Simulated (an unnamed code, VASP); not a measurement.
# One calculation of RbCl, two programs

```
CELL_PARAMETERS angstrom
0.00000 3.22975 3.22975
3.22975 0.00000 3.22975
3.22975 3.22975 0.00000
ATOMIC_POSITIONS crystal
Rb 0.00000 0.00000 0.00000
Cl 0.50000 0.50000 0.50000
```

Alike in both runs: task single point; functional LDA; k mesh 7 × 7 × 7; occupations fermi-dirac, width 0.05 eV; no spin polarisation.

```csv
,VASP,unnamed code
version,VASP 6.6.1,unnamed code
potentials or method,"VASP PAW LDA potentials, release 64 (Rb_sv, Cl)",unnamed-code PAW
plane-wave cutoff (eV),500,420
valence electrons in the cell,16,16
```

|  | VASP | unnamed code | unnamed code less VASP |
| --- | --- | --- | --- |
| gap on the k mesh at the Fermi level (eV) | 4.73 | 4.72 | -0.007 |
| least direct gap on the mesh (eV) | 4.73 | 4.72 | -0.007 |
| pressure (GPa) | -0.7 | -0.8 | -0.03 |

LDA's correlation is that of Perdew and Zunger in VASP and of Perdew and Wang (1992) in the unnamed code.

Noted on the unnamed code's run: odd divisions of the mesh miss points on the zone boundary, where band edges often lie, so the gap on the mesh can be too wide.

Time and hardware:

|  | VASP | unnamed code |
| --- | --- | --- |
| wall time | not given | 1.1 s |
| run on | 1 core | 1 thread |
| processor | AMD EPYC 7R13 | Intel Xeon at 2.3 GHz |
| launch command | `mpirun -np 1 vasp_std > vasp.out` | `dft run input.yaml --threads 1 --pin off --max-ram 3584MiB --backend cpu --events-out ev --progress --plain --runs-dir out` |

Each run was timed once on a host shared with other jobs, which can slow it. A time includes anything else that the run computed. The unnamed code was a development build.
